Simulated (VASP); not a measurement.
Cr: single point with PBE

The system is Cr.

```xyz
2
Lattice="3.8927 0.0000 0.0000 0.0000 3.8927 0.0000 0.0000 1.9464 1.4833" Properties=species:S:1:pos:R:3 pbc="T T T"
Cr    1.9464    1.9464    0.0000
Cr    0.0000    0.0000    0.0000
```

- Program: VASP 6.6.1
- Task: single point
- Functional: PBE
- Potentials or basis: VASP PAW PBE potentials, release 64 (Cr_pv)
- Cutoff: 520 eV
- k mesh: 9 × 9 × 23
- Occupations: gaussian, width 0.1 eV
- Spin: no spin polarisation
- Dipole correction: no
- Further INCAR settings: ALGO = Fast; EDIFF = 1e-06; NBANDS = 19; ISYM = 0

| Quantity | Value |
| --- | --- |
| Pressure | 7.6 GPa |
| Band gap on the k mesh | zero (bands 12 and 13 overlap by 2.38 eV) |

Stress tensor (GPa, compression positive):
```
16.22  0.00  0.00
 0.00 16.14  0.05
 0.00  0.05 -9.52
```

Levels at points of the mesh, in eV from the Fermi level:
```tsv
k point	band 8	band 9	band 10	band 11	band 12	band 13	band 14	band 15	band 16	band 17
(0.00, 0.00, 0.00)	-4.64	-3.04	-1.13	-1.12	-0.53	0.80	1.43	1.60	1.66	1.75
```

Run time: 5.5 min on 1 thread of Intel(R) Xeon(R) Platinum 8488C (Sapphire Rapids), on a shared host, peak memory 0.41 GiB.

Caveat: the stress differs along the axes, from -10 to 16 GPa; the run has no spin polarisation. Spin polarisation is off, so any magnetic state and its effect on volume and gap are missing.
